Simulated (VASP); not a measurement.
# Mo4H in VASP: relaxation of the atoms with PBEsol

Aim: the relaxation of the atoms of Mo4H with PBEsol.

All numbers are computed with VASP 6.6.1; they aren't measurements. Logs are shortened: lines on timing, memory, paths and dates and some standing lists are left out, and cuts for length are marked.

## 1. The cell of the first run

The cell holds a slab with vacuum, 5 atoms: a = 2.710 Å, b = 2.710 Å, c = 25.638 Å, α = 90.00°, β = 90.00°, γ = 109.47°.

## 2. Relaxation of the atoms, PBEsol

The input, INCAR:

```
SYSTEM = Mo4H
PREC = Accurate
ENCUT = 520
EDIFF = 1E-7
ISMEAR = 0
SIGMA = 0.1
LREAL = .FALSE.
LASPH = .TRUE.
NELM = 100
ALGO = Normal
ISIF = 2
LWAVE = .FALSE.
LCHARG = .FALSE.
LDIPOL = .TRUE.
IDIPOL = 3
DIPOL = 0.5 0.5 0.500
GGA = PS
IBRION = 2
NSW = 90
EDIFFG = -0.03
KPAR = 4
```

The input, KPOINTS:

```
regular mesh
0
G
  11 11 1
  0 0 0
```

The input, POSCAR:

```
Mo4H
1.0
    2.7100592320      0.0000000000      0.0000000000
   -0.9033530773      2.5550683472      0.0000000000
    0.0000000000      0.0000000000     25.6382622912
Mo H
4 1
Selective dynamics
Direct
    0.5000000000      0.5000000000      0.3315357299  F F F
    0.0000000000      0.0000000000      0.4178424410  F F F
    0.5000000000      0.5000000000      0.5041719012  T T T
    0.0000000000      0.0000000000      0.5867100357  T T T
    0.0000000000      0.0000000000      0.6592578542  T T T
```

Potentials or basis: VASP PAW PBE potentials, release 64 (Mo_sv, H).

Launch:

```sh
$ cat potpaw_PBE.64/Mo_sv/POTCAR potpaw_PBE.64/H/POTCAR > POTCAR
$ mpirun -np 4 vasp_std > vasp.out
```

OUTCAR:

```text
SYSTEM = Mo4H
   PREC = Accurate
   ENCUT = 520
   EDIFF = 1E-7
   ISMEAR = 0
   LREAL = .FALSE.
   LASPH = .TRUE.
   NELM = 100
   ISIF = 2
   GGA = PS
   IBRION = 2
   NSW = 90
   EDIFFG = -0.03

 ion  position               nearest neighbor table
   1  0.500  0.500  0.332-   2 2.71   2 2.71   2 3.13   2 3.13
   2  0.000  0.000  0.418-   1 2.71   1 2.71   3 2.71   3 2.71   1 3.13   1 3.13   3 3.13   3 3.13

   3  0.500  0.500  0.504-   4 2.63   4 2.63   2 2.71   2 2.71   4 3.06   4 3.06   2 3.13   2 3.13

   4  0.000  0.000  0.587-   5 1.86   3 2.63   3 2.63   3 3.06   3 3.06
   5  0.000  0.000  0.659-   4 1.86

  LATTYP: Found a base centered orthorhombic cell.
 ALAT       =     3.1293068543
 B/A-ratio  =     1.4142135623
 C/A-ratio  =     8.1929524604

  Lattice vectors:

 A1 = (   2.7100592320,   0.0000000000,   0.0000000000)
 A2 = (  -0.9033530773,   2.5550683472,   0.0000000000)
 A3 = (   0.0000000000,   0.0000000000,  25.6382622912)

Analysis of symmetry for initial positions (statically):
=====================================================================
 Subroutine PRICEL returns:
 Original cell was already a primitive cell.

 Routine SETGRP: Setting up the symmetry group for a
 base centered orthorhombic supercell.

 Subroutine GETGRP returns: Found  4 space group operations
 (whereof  4 operations were pure point group operations)
 out of a pool of  8 trial point group operations.

The static configuration has the point symmetry C_2v.

Analysis of symmetry for dynamics (positions and initial velocities):
=====================================================================
 Subroutine PRICEL returns:
 Original cell was already a primitive cell.

 Routine SETGRP: Setting up the symmetry group for a
 base centered orthorhombic supercell.

 Subroutine GETGRP returns: Found  4 space group operations
 (whereof  4 operations were pure point group operations)
 out of a pool of  8 trial point group operations.

The dynamic configuration has the point symmetry C_2v.

Analysis of constrained symmetry for selective dynamics:
=====================================================================
 Subroutine PRICEL returns:
 Original cell was already a primitive cell.

 Routine SETGRP: Setting up the symmetry group for a
 base centered orthorhombic supercell.

 Subroutine GETGRP returns: Found  4 space group operations
 (whereof  4 operations were pure point group operations)
 out of a pool of  8 trial point group operations.

The constrained configuration has the point symmetry C_2v.

 Subroutine INISYM returns: Found  4 space group operations
 (whereof  4 operations are pure point group operations),
 and found     1 'primitive' translations

----------------------------------------------------------------------------------------

                                     Primitive cell

  volume of cell :     177.5292

  direct lattice vectors                    reciprocal lattice vectors
     2.710059232  0.000000000  0.000000000     0.368995625  0.130459654  0.000000000
    -0.903353077  2.555068347  0.000000000     0.000000000  0.391378963  0.000000000
     0.000000000  0.000000000 25.638262291     0.000000000  0.000000000  0.039004204

  length of vectors
     2.710059232  2.710059232 25.638262291     0.391378963  0.391378963  0.039004204

  position of ions in fractional coordinates (direct lattice)
     0.500000000  0.500000000  0.331535730
     0.000000000  0.000000000  0.417842441
     0.500000000  0.500000000  0.504171901
     0.000000000  0.000000000  0.586710036
     0.000000000  0.000000000  0.659257854

  ion indices of the primitive-cell ions
   primitive index   ion index
                 1           1
                 2           2
                 3           3
                 4           4
                 5           5

----------------------------------------------------------------------------------------

 KPOINTS: regular mesh

Automatic generation of k-mesh.
 Grid dimensions read from file:
 generate k-points for:   11   11    1

 Generating k-lattice:

  Cartesian coordinates                     Fractional coordinates (reciprocal lattice)
     0.033545057  0.011859969  0.000000000     0.090909091  0.000000000  0.000000000
     0.000000000  0.035579906  0.000000000     0.000000000  0.090909091  0.000000000
     0.000000000  0.000000000  0.039004204     0.000000000  0.000000000  1.000000000

  Length of vectors
     0.035579906  0.035579906  0.039004204

  Shift w.r.t. Gamma in fractional coordinates (k-lattice)
     0.000000000  0.000000000  0.000000000

 Subroutine IBZKPT returns following result:
 ===========================================

 Found     36 irreducible k-points:

 Following reciprocal coordinates:
            Coordinates               Weight
  0.000000  0.000000  0.000000      1.000000
  0.090909  0.000000  0.000000      4.000000
  0.181818  0.000000  0.000000      4.000000
  0.272727  0.000000  0.000000      4.000000
  0.363636  0.000000  0.000000      4.000000
  0.454545  0.000000  0.000000      4.000000
[... 16 lines left out ...]
 -0.272727  0.181818  0.000000      4.000000
 -0.181818  0.181818  0.000000      2.000000
 [... further k-points ...]
   k-points           NKPTS =     36   k-points in BZ     NKDIM =     36   number of bands    NBANDS=     34
   number of dos      NEDOS =    301   number of ions     NIONS =      5
   total plane-waves  NPLWV =  76800
   dimension x,y,z NGX =    20 NGY =   20 NGZ =  192
   dimension x,y,z NGXF=    40 NGYF=   40 NGZF=  384
   ions per type =               4   1
   NGX,Y,Z   is equivalent  to a cutoff of  12.27, 12.27, 12.45 a.u.
   NGXF,Y,Z  is equivalent  to a cutoff of  24.54, 24.54, 24.90 a.u.
 SYSTEM =  Mo4H
   PREC   = accura    normal or accurate (medium, high low for compatibility)
   ISTART =      0    job   : 0-new  1-cont  2-samecut
   ICHARG =      2    charge: 1-file 2-atom 10-const
   ISPIN  =      1    spin polarized calculation?
   LNONCOLLINEAR =      F non collinear calculations
   LSORBIT =      F    spin-orbit coupling
   LASPH  =      T    aspherical Exc in radial PAW
   ENCUT  =  520.0 eV  38.22 Ry    6.18 a.u.   5.04  5.04 47.67*2*pi/ulx,y,z
   NELM   =    100;   NELMIN=  2; NELMDL= -5     # of ELM steps
   EDIFF  = 0.1E-06   stopping-criterion for ELM
   LREAL  =      F    real-space projection
   EDIFFG = -.3E-01   stopping-criterion for IOM
   NSW    =     90    number of steps for IOM
   IBRION =      2    ionic relax: 0-MD 1-quasi-New 2-CG
   NFREE  =      1    steps in history (QN), initial steepest desc. (CG)
   ISIF   =      2    stress and relaxation
   ISYM   =      2    0-nonsym 1-usesym 2-fastsym
   POTIM  = 0.5000    time-step for ionic-motion
   TEBEG  =    0.0;   TEEND  =   0.0 temperature during run
   PSTRESS=    0.0 pullay stress
   NELECT =      57.0000    total number of electrons
   NUPDOWN=      -1.0000    fix difference up-down
   EMIN   =  10.00;   EMAX   =-10.00  energy-range for DOS
   EFERMI =   0.00;   METHOD = LEGACY
   ISMEAR =     0;   SIGMA  =   0.10  broadening in eV -4-tet -1-fermi 0-gaus
   EFERMI_NEDOS =   21; number of points for ismear=-14 and -15
   IALGO  =     38    algorithm
   IMIX   =      4    mixing-type and parameters
     AMIX     =   0.40;   BMIX     =  1.00
     AMIX_MAG =   1.60;   BMIX_MAG =  1.00
  volume/ion in A,a.u.               =      35.51       239.61
  Fermi-wavevector in a.u.,A,eV,Ry     =   1.121011  2.118403 17.097970  1.256665
  Thomas-Fermi vector in A             =   2.257661
   LORBIT       =      0    0 simple, 1 ext, 2 COOP (PROOUT), +10 PAW based schemes
   GGA     = PS    functional components
   LHFCALC =     F    Hartree Fock is set to
   AEXX    =    0.0000 exact exchange contribution
   IVDW    =     0    specifies the selected vdW correction
   LEPSILON=     F    determine dielectric tensor
   LRPA    =     F    only Hartree local field effects (RPA)
 conjugate gradient relaxation of ions
 non-spin polarized calculation
 Gauss-broadening in eV      SIGMA  =   0.10
  energy-cutoff  :      520.00
  volume of cell :      177.53
 maximum number of plane-waves:      4832
   NGX = 11   NGY = 11   NGZ = 95

 dipolmoment           0.000000      0.000000     -0.069095 electrons x Angstroem

--------------------------------------- Ionic step        1  -------------------------------------------

 number of electron      56.9999989 magnetization

 Free energy of the ion-electron system (eV)
  ---------------------------------------------------
  ext. energy  EPLUGINS =         0.00000000
  ---------------------------------------------------
  free energy    TOTEN  =       -47.36190753 eV

  energy without entropy =      -47.34847039  energy(sigma->0) =      -47.35518896

------------------------ aborting loop because EDIFF is reached ----------------------------------------

  FORCE on cell =-STRESS in cart. coord.  units (eV):
  Direction    XX          YY          ZZ          XY          YZ          ZX
  --------------------------------------------------------------------------------------
  -------------------------------------------------------------------------------------
  Total       -3.1507880     -2.9402096     -2.1134854      0.2978029      0.0000000      0.0000000
  in kB      -28.4354348    -26.5349931    -19.0739195      2.6876305      0.0000000      0.0000000
  external PRESSURE =     -24.6814492 kB  Pullay stress =       0.0000000 kB
[... 219 lines left out ...]
  energy  without entropy=      -47.4680786009  energy(sigma->0) =      -47.47588355

--------------------------------------- Ionic step        7  -------------------------------------------

 number of electron      56.9999991 magnetization

 dipolmoment           0.000000      0.000000      0.071318 electrons x Angstroem

 Free energy of the ion-electron system (eV)
  ---------------------------------------------------
  ext. energy  EPLUGINS =         0.00000000
  ---------------------------------------------------
  free energy    TOTEN  =       -47.48375546 eV

  energy without entropy =      -47.46808393  energy(sigma->0) =      -47.47591970

 E-fermi :   0.7602     XC(G=0):  -5.7183

 val. band max:        0.7109336683   @ k =  -0.1818   0.1818   0.0000
 cond. band min:       0.7842028382   @ k =  -0.3636   0.2727   0.0000
 fundamental gap:      0.0732691699
 Fermi energy:         0.7602425346

 k-point     1 :       0.0000    0.0000    0.0000
  band No.  band energies     occupation
      1     -60.4220      2.00000
      2     -60.1988      2.00000
      3     -60.1449      2.00000
      4     -59.8349      2.00000
      5     -35.0088      2.00000
      6     -34.4865      2.00000
[... 877 lines left out ...]
     33       1.0300      0.00014
     34       1.0535      0.00003

 [... further k-points ...]

------------------------ aborting loop because EDIFF is reached ----------------------------------------

 vacuum level on the upper side and lower side of the slab       (xc-potential included)         0.872        -0.952

  FORCE on cell =-STRESS in cart. coord.  units (eV):
  Direction    XX          YY          ZZ          XY          YZ          ZX
  --------------------------------------------------------------------------------------
  -------------------------------------------------------------------------------------
  Total       -4.0826046     -3.6681541     -1.3135269      0.5861216      0.0000000      0.0000000
  in kB      -36.8449537    -33.1045937    -11.8544019      5.2896678      0.0000000      0.0000000
  external PRESSURE =     -27.2679831 kB  Pullay stress =       0.0000000 kB

 VOLUME and BASIS-vectors are now :
 -----------------------------------------------------------------------------
  energy-cutoff  :      520.00
  volume of cell :      177.53
      direct lattice vectors                 reciprocal lattice vectors
     2.710059232  0.000000000  0.000000000     0.368995625  0.130459654  0.000000000
    -0.903353077  2.555068347  0.000000000     0.000000000  0.391378963  0.000000000
     0.000000000  0.000000000 25.638262291     0.000000000  0.000000000  0.039004204
[... 11 lines left out ...]
  FREE ENERGIE OF THE ION-ELECTRON SYSTEM (eV)
  ---------------------------------------------------
  free  energy   TOTEN  =       -47.4837554632 eV

  energy  without entropy=      -47.4680839285  energy(sigma->0) =      -47.47591970

 reached required accuracy - stopping structural energy minimisation

 vacuum level on the upper side and lower side of the slab         7.324         5.461
```

It took 6.5 min on 4 MPI ranks of Intel Xeon Platinum 8259CL at 2.50GHz (Skylake/Cascade Lake), shared host; peak memory 0.38 GiB.

What came out:

```
Free energy               : -47.4838 eV
Energy gained by relaxing : 24.4 meV/atom
Ionic steps               : 7
Band gap on the k mesh    : zero (an odd number of electrons rules out a gap without spin polarisation)
```

The path:
```tsv
step	energy change (eV)	largest force on free atoms (eV/Å)	pressure (GPa)
1	0.0000	1.7854	-2.47
2	-0.1212	0.1181	-2.70
3	-0.1215	0.0726	-2.71
4	-0.1215	0.0900	-2.70
5	-0.1218	0.0315	-2.71
6	-0.1218	0.0440	-2.72
7	-0.1218	0.0219	-2.73
```

Final structure:
```
Mo H
1.0
     2.71006    0.00000    0.00000
    -0.90335    2.55507    0.00000
     0.00000    0.00000   25.63826
Mo H
4 1
Direct
  0.50000 0.50000 0.33154
  0.00000 0.00000 0.41784
  0.50000 0.50000 0.50288
  0.00000 0.00000 0.59002
  0.00000 0.00000 0.65739
```

Levels at points of the mesh, in eV from the Fermi level:
| k point | band 27 | band 28 | band 29 | band 30 | band 31 | band 32 |
| --- | --- | --- | --- | --- | --- | --- |
| (0.00, 0.00, 0.00) | -1.25 | -0.89 | -0.33 | 0.69 | 0.98 | 1.28 |

Caveat: the PAW data sets were made with another functional, which shifts forces and pressure a little.

The gap in the log of VASP goes by the Fermi energy; the results here count the filled bands.